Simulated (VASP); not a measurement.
# H4NF (P6_3mc) in VASP: further runs

The runs below take H4NF through single point, with r2SCAN.

Program: VASP 6.6.1. These are calculated values, not measurements. Logs are shortened: lines on timing, memory, paths and dates and some standing lists are left out, and cuts for length are marked.

### 1 The cell of the first run

The structure is hexagonal, space group P6_3mc (No. 186). Conventional cell: a = 4.429 Å, b = 4.429 Å, c = 7.165 Å, α = 90.00°, β = 90.00°, γ = 120.00°. Within 1.4 Å of H (site symmetry 3m) lie 1 N at 1.04 Å. Within 1.4 Å of H (site symmetry m) lie 1 N at 1.04 Å. N (site symmetry 3m) has 4 H at 1.04 Å within 1.4 Å. Within 2.2 Å of F (site symmetry 3m) lie 4 H at 1.66 Å.

### 2 Single point, r2SCAN

Contents of POSCAR:

```
H4NF
1.0
    4.4289519495      0.0000000029      0.0000000000
   -2.2144759773      3.8355848990      0.0000000000
    0.0000000000      0.0000000000      7.1646250600
H N F
8 2 2
Direct
    0.3333333333      0.6666666667      0.2291312700
    0.6666666667      0.3333333333      0.7291312700
    0.4613533600      0.5386466400      0.4225856300
    0.9227067200      0.4613533600      0.9225856300
    0.4613533600      0.9227067200      0.4225856300
    0.5386466400      0.4613533600      0.9225856300
    0.0772932800      0.5386466400      0.4225856300
    0.5386466400      0.0772932800      0.9225856300
    0.3333333333      0.6666666667      0.3744259900
    0.6666666667      0.3333333333      0.8744259900
    0.3333333333      0.6666666667     -0.0028141300
    0.6666666667      0.3333333333      0.4971858700
```

Contents of INCAR.step1:

```
SYSTEM = H4NF
PREC     = Accurate       ! precision mode
ENCUT    = 520            ! plane-wave cutoff, eV
ISMEAR   = -1             ! smearing method
SIGMA    = 0.02           ! smearing width, eV
LREAL    = .FALSE.        ! projectors in reciprocal space
LASPH    = .TRUE.         ! aspherical terms in the spheres
NELM     = 100            ! most SCF steps
NBANDS   = 28             ! bands
GGA      = PE             ! functional
ALGO     = Normal         ! electronic algorithm
EDIFF    = 1E-4           ! SCF threshold, eV
LWAVE    = .TRUE.         ! write WAVECAR
LCHARG   = .FALSE.        ! write CHGCAR
```

Contents of INCAR.step2:

```
SYSTEM = H4NF
PREC     = Accurate       ! precision mode
ENCUT    = 520            ! plane-wave cutoff, eV
EDIFF    = 1E-6           ! SCF threshold, eV
ISMEAR   = -1             ! smearing method
SIGMA    = 0.02           ! smearing width, eV
LREAL    = .FALSE.        ! projectors in reciprocal space
LASPH    = .TRUE.         ! aspherical terms in the spheres
NELM     = 100            ! most SCF steps
ALGO     = Normal         ! electronic algorithm
ISIF     = 2              ! what is computed and relaxed
LWAVE    = .FALSE.        ! write WAVECAR
LCHARG   = .FALSE.        ! write CHGCAR
METAGGA  = R2SCAN         ! meta-GGA
LMIXTAU  = .TRUE.       
NBANDS   = 28             ! bands
ISTART   = 1
```

Contents of KPOINTS:

```
regular mesh
0
G
  6 6 4
  0 0 0
```

Potentials or basis: VASP PAW PBE potentials, release 64 (H, N, F).

The run is started by

```console
$ cat potpaw_PBE.64/H/POTCAR potpaw_PBE.64/N/POTCAR potpaw_PBE.64/F/POTCAR > POTCAR
$ cp INCAR.step1 INCAR
$ mpirun -np 1 vasp_std > vasp.out
$ cp INCAR.step2 INCAR
$ mpirun -np 1 vasp_std > vasp.out
```

OUTCAR:

```text
SYSTEM = H4NF
   PREC = Accurate
   ENCUT = 520
   EDIFF = 1E-6
   ISMEAR = -1
   LREAL = .FALSE.
   LASPH = .TRUE.
   NELM = 100
   ISIF = 2
   METAGGA = R2SCAN
   ISTART = 1

 ion  position               nearest neighbor table
   1  0.333  0.667  0.229-   9 1.04
   2  0.667  0.333  0.729-  10 1.04
   3  0.461  0.539  0.423-   9 1.04
   4  0.923  0.461  0.923-  10 1.04
   5  0.461  0.923  0.423-   9 1.04
   6  0.539  0.461  0.923-  10 1.04
   7  0.077  0.539  0.423-   9 1.04
   8  0.539  0.077  0.923-  10 1.04
   9  0.333  0.667  0.374-   7 1.04   5 1.04   3 1.04   1 1.04
  10  0.667  0.333  0.874-   4 1.04   8 1.04   6 1.04   2 1.04
  11  0.333  0.667  0.997-
  12  0.667  0.333  0.497-

  LATTYP: Found a hexagonal cell.
 ALAT       =     4.4289519495
 C/A-ratio  =     1.6176795643

  Lattice vectors:

 A1 = (   4.4289519495,   0.0000000029,   0.0000000000)
 A2 = (  -2.2144759773,   3.8355848990,   0.0000000000)
 A3 = (   0.0000000000,   0.0000000000,   7.1646250600)

Analysis of symmetry for initial positions (statically):
=====================================================================
 Subroutine PRICEL returns:
 Original cell was already a primitive cell.

 Routine SETGRP: Setting up the symmetry group for a
 hexagonal supercell.

 Subroutine GETGRP returns: Found 12 space group operations
 (whereof  6 operations were pure point group operations)
 out of a pool of 24 trial point group operations.

The static configuration has the point symmetry C_3v.
 The point group associated with its full space group is C_6v.

Analysis of symmetry for dynamics (positions and initial velocities):
=====================================================================
 Subroutine PRICEL returns:
 Original cell was already a primitive cell.

 Routine SETGRP: Setting up the symmetry group for a
 hexagonal supercell.

 Subroutine GETGRP returns: Found 12 space group operations
 (whereof  6 operations were pure point group operations)
 out of a pool of 24 trial point group operations.

The dynamic configuration has the point symmetry C_3v.
 The point group associated with its full space group is C_6v.

 Subroutine INISYM returns: Found 12 space group operations
 (whereof  6 operations are pure point group operations),
 and found     1 'primitive' translations

----------------------------------------------------------------------------------------

                                     Primitive cell

  volume of cell :     121.7099

  direct lattice vectors                    reciprocal lattice vectors
     4.428951950  0.000000003  0.000000000     0.225787051  0.130358215  0.000000000
    -2.214475977  3.835584899  0.000000000    -0.000000000  0.260716429  0.000000000
     0.000000000  0.000000000  7.164625060     0.000000000  0.000000000  0.139574645

  length of vectors
     4.428951950  4.428951950  7.164625060     0.260716429  0.260716429  0.139574645

  position of ions in fractional coordinates (direct lattice)
     0.333333333  0.666666667  0.229131270
     0.666666667  0.333333333  0.729131270
     0.461353360  0.538646640  0.422585630
     0.922706720  0.461353360  0.922585630
     0.461353360  0.922706720  0.422585630
     0.538646640  0.461353360  0.922585630
     0.077293280  0.538646640  0.422585630
     0.538646640  0.077293280  0.922585630
     0.333333333  0.666666667  0.374425990
     0.666666667  0.333333333  0.874425990
     0.333333333  0.666666667  0.997185870
     0.666666667  0.333333333  0.497185870

  ion indices of the primitive-cell ions
   primitive index   ion index
                 1           1
                 2           2
                 3           3
                 4           4
                 5           5
                 6           6
                 7           7
                 8           8
                 9           9
                10          10
                11          11
                12          12

----------------------------------------------------------------------------------------

 KPOINTS: regular mesh

Automatic generation of k-mesh.
 Grid dimensions read from file:
 generate k-points for:    6    6    4

 Generating k-lattice:

  Cartesian coordinates                     Fractional coordinates (reciprocal lattice)
     0.037631175  0.021726369  0.000000000     0.166666667  0.000000000  0.000000000
    -0.000000000  0.043452738  0.000000000    -0.000000000  0.166666667  0.000000000
     0.000000000  0.000000000  0.034893661     0.000000000  0.000000000  0.250000000

  Length of vectors
     0.043452738  0.043452738  0.034893661

  Shift w.r.t. Gamma in fractional coordinates (k-lattice)
     0.000000000  0.000000000  0.000000000

 Subroutine IBZKPT returns following result:
 ===========================================

 Found     21 irreducible k-points:

 Following reciprocal coordinates:
            Coordinates               Weight
  0.000000  0.000000  0.000000      1.000000
  0.166667  0.000000  0.000000      6.000000
  0.333333 -0.000000  0.000000      6.000000
  0.500000 -0.000000  0.000000      3.000000
  0.166667  0.166667  0.000000      6.000000
  0.333333  0.166667  0.000000     12.000000
[... 13 lines left out ...]
  0.333333  0.166667  0.500000     12.000000
  0.333333  0.333333  0.500000      2.000000
   k-points           NKPTS =     21   k-points in BZ     NKDIM =     21   number of bands    NBANDS=     28
   number of dos      NEDOS =    301   number of ions     NIONS =     12
   total plane-waves  NPLWV =  69984
   dimension x,y,z NGX =    36 NGY =   36 NGZ =   54
   dimension x,y,z NGXF=    72 NGYF=   72 NGZF=  108
   ions per type =               8   2   2
   NGX,Y,Z   is equivalent  to a cutoff of  13.51, 13.51, 12.53 a.u.
   NGXF,Y,Z  is equivalent  to a cutoff of  27.03, 27.03, 25.06 a.u.
 SYSTEM =  H4NF
   PREC   = accura    normal or accurate (medium, high low for compatibility)
   ISTART =      1    job   : 0-new  1-cont  2-samecut
   ICHARG =      0    charge: 1-file 2-atom 10-const
   ISPIN  =      1    spin polarized calculation?
   LNONCOLLINEAR =      F non collinear calculations
   LSORBIT =      F    spin-orbit coupling
   LASPH  =      T    aspherical Exc in radial PAW
   ENCUT  =  520.0 eV  38.22 Ry    6.18 a.u.   8.23  8.23 13.32*2*pi/ulx,y,z
   NELM   =    100;   NELMIN=  2; NELMDL=  0     # of ELM steps
   EDIFF  = 0.1E-05   stopping-criterion for ELM
   LREAL  =      F    real-space projection
   EDIFFG = 0.1E-04   stopping-criterion for IOM
   NSW    =      0    number of steps for IOM
   IBRION =     -1    ionic relax: 0-MD 1-quasi-New 2-CG
   NFREE  =      0    steps in history (QN), initial steepest desc. (CG)
   ISIF   =      2    stress and relaxation
   ISYM   =      2    0-nonsym 1-usesym 2-fastsym
   POTIM  = 0.5000    time-step for ionic-motion
   TEBEG  =    0.0;   TEEND  =   0.0 temperature during run
   PSTRESS=    0.0 pullay stress
   NELECT =      32.0000    total number of electrons
   NUPDOWN=      -1.0000    fix difference up-down
   EMIN   =  10.00;   EMAX   =-10.00  energy-range for DOS
   EFERMI =   0.00;   METHOD = LEGACY
   ISMEAR =    -1;   SIGMA  =   0.02  broadening in eV -4-tet -1-fermi 0-gaus
   EFERMI_NEDOS =   21; number of points for ismear=-14 and -15
   IALGO  =     38    algorithm
   IMIX   =      4    mixing-type and parameters
     AMIX     =   0.40;   BMIX     =  1.00
     AMIX_MAG =   1.60;   BMIX_MAG =  1.00
  volume/ion in A,a.u.               =      10.14        68.44
  Fermi-wavevector in a.u.,A,eV,Ry     =   1.048776  1.981900 14.965476  1.099931
  Thomas-Fermi vector in A             =   2.183712
   LORBIT       =      0    0 simple, 1 ext, 2 COOP (PROOUT), +10 PAW based schemes
   METAGGA = R2SCAN    functional components
   LHFCALC =     F    Hartree Fock is set to
   AEXX    =    0.0000 exact exchange contribution
   IVDW    =     0    specifies the selected vdW correction
   LEPSILON=     F    determine dielectric tensor
   LRPA    =     F    only Hartree local field effects (RPA)
 non-spin polarized calculation
  energy-cutoff  :      520.00
  volume of cell :      121.71
 maximum number of plane-waves:      3300
 NGX is ok and might be reduce to    36
   NGX = 17   NGY = 17   NGZ = 27

 number of electron      32.0000013 magnetization

 Free energy of the ion-electron system (eV)
  ---------------------------------------------------
  ext. energy  EPLUGINS =         0.00000000
  ---------------------------------------------------
  free energy    TOTEN  =       -63.41473687 eV

  energy without entropy =      -63.41473687  energy(sigma->0) =      -63.41473687

 E-fermi :  -4.2133     XC(G=0):  -6.8553

 val. band max:       -4.6533740593   @ k =   0.3333   0.3333   0.0000
 cond. band min:       1.9083348083   @ k =   0.0000   0.0000   0.0000
 fundamental gap:      6.5617088676
 Fermi energy:        -4.2132906683

 k-point     1 :       0.0000    0.0000    0.0000
  band No.  band energies     occupation
      1     -25.1000      2.00000
      2     -25.0092      2.00000
      3     -20.8177      2.00000
      4     -20.6569      2.00000
      5      -9.8348      2.00000
      6      -9.8348      2.00000
[... 20 lines left out ...]
     27       9.9405      0.00000
     28      11.5500      0.00000

 k-point     2 :       0.1667    0.0000    0.0000
  band No.  band energies     occupation
      1     -25.0802      2.00000
      2     -24.9993      2.00000
      3     -20.8354      2.00000
      4     -20.6934      2.00000
      5      -9.9679      2.00000
      6      -9.8703      2.00000
[... 20 lines left out ...]
     27      10.0135      0.00000
     28      10.9625      0.00000

 k-point     3 :       0.3333   -0.0000    0.0000
  band No.  band energies     occupation
      1     -25.0370      2.00000
      2     -24.9833      2.00000
      3     -20.8660      2.00000
      4     -20.7726      2.00000
      5     -10.0507      2.00000
      6      -9.9390      2.00000
[... 20 lines left out ...]
     27      10.2850      0.00000
     28      10.6693      0.00000

 k-point     4 :       0.5000   -0.0000    0.0000
  band No.  band energies     occupation
      1     -25.0106      2.00000
      2     -24.9793      2.00000
      3     -20.8740      2.00000
      4     -20.8197      2.00000
      5     -10.0568      2.00000
      6      -9.9721      2.00000
[... 485 lines left out ...]
     27      10.4281      0.00000
     28      10.4282      0.00000

 k-point    20 :       0.3333    0.1667    0.5000
  band No.  band energies     occupation
      1     -24.9950      2.00000
      2     -24.9950      2.00000
      3     -20.8474      2.00000
      4     -20.8474      2.00000
      5      -9.9557      2.00000
      6      -9.9557      2.00000
[... 20 lines left out ...]
     27      10.3344      0.00000
     28      10.3344      0.00000

 k-point    21 :       0.3333    0.3333    0.5000
  band No.  band energies     occupation
      1     -24.9872      2.00000
      2     -24.9872      2.00000
      3     -20.8611      2.00000
      4     -20.8611      2.00000
      5     -10.0096      2.00000
      6     -10.0096      2.00000
[... 20 lines left out ...]
     27      10.5085      0.00000
     28      10.5085      0.00000

------------------------ aborting loop because EDIFF is reached ----------------------------------------

  FORCE on cell =-STRESS in cart. coord.  units (eV):
  Direction    XX          YY          ZZ          XY          YZ          ZX
  --------------------------------------------------------------------------------------
  -------------------------------------------------------------------------------------
  Total       -0.1601006     -0.1601006     -0.1622535      0.0000000      0.0000000      0.0000000
  in kB       -2.1075476     -2.1075476     -2.1358888      0.0000000      0.0000000      0.0000000
  external PRESSURE =      -2.1169947 kB  Pullay stress =       0.0000000 kB

 VOLUME and BASIS-vectors are now :
 -----------------------------------------------------------------------------
  energy-cutoff  :      520.00
  volume of cell :      121.71
      direct lattice vectors                 reciprocal lattice vectors
     4.428951950  0.000000003  0.000000000     0.225787051  0.130358215  0.000000000
    -2.214475977  3.835584899  0.000000000    -0.000000000  0.260716429  0.000000000
     0.000000000  0.000000000  7.164625060     0.000000000  0.000000000  0.139574645

 POSITION                                       TOTAL-FORCE (eV/Angst)
 -----------------------------------------------------------------------------------
     -0.00000      2.55706      1.64164        -0.000000     -0.000000     -0.052888
      2.21448      1.27853      5.22395        -0.000000     -0.000000     -0.052888
      0.85049      2.06602      3.02767         0.039273     -0.022674      0.017480
      3.06497      1.76956      6.60998         0.039273      0.022674      0.017480
     -0.00000      3.53912      3.02767        -0.000000      0.045348      0.017480
      1.36398      1.76956      6.60998        -0.039273      0.022674      0.017480
     -0.85049      2.06602      3.02767        -0.039273     -0.022674      0.017480
      2.21448      0.29646      6.60998         0.000000     -0.045348      0.017480
     -0.00000      2.55706      2.68262        -0.000000     -0.000000      0.002341
      2.21448      1.27853      6.26493        -0.000000     -0.000000      0.002341
     -0.00000      2.55706      7.14446        -0.000000     -0.000000     -0.001892
      2.21448      1.27853      3.56215        -0.000000     -0.000000     -0.001892
 -----------------------------------------------------------------------------------
    total drift:                                0.000000      0.000000     -0.004169

  FREE ENERGIE OF THE ION-ELECTRON SYSTEM (eV)
  ---------------------------------------------------
  free  energy   TOTEN  =       -63.4147368743 eV

  energy  without entropy=      -63.4147368743  energy(sigma->0) =      -63.41473687
```

It took 3.6 min on 1 thread of AMD EPYC 9R45 (Zen 5), shared host; peak memory 0.26 GiB.

Results:

```
Free energy            : -63.4147 eV
Pressure               : -0.2 GPa
Largest force          : 0.053 eV/Å
Band gap on the k mesh : 6.56 eV, indirect (least direct gap 6.81 eV)
```

Forces on the atoms (eV/Å):
```
H    0.000  0.000 -0.053
H    0.000  0.000 -0.053
H    0.039 -0.023  0.017
H    0.039  0.023  0.017
H    0.000  0.045  0.017
H   -0.039  0.023  0.017
H   -0.039 -0.023  0.017
H    0.000 -0.045  0.017
N    0.000  0.000  0.002
N    0.000  0.000  0.002
F    0.000  0.000 -0.002
F    0.000  0.000 -0.002
```

Caveat: the PAW data sets were made with another functional, which shifts forces and pressure a little. A k mesh can miss the band edges.

[end of part 1 of 2]
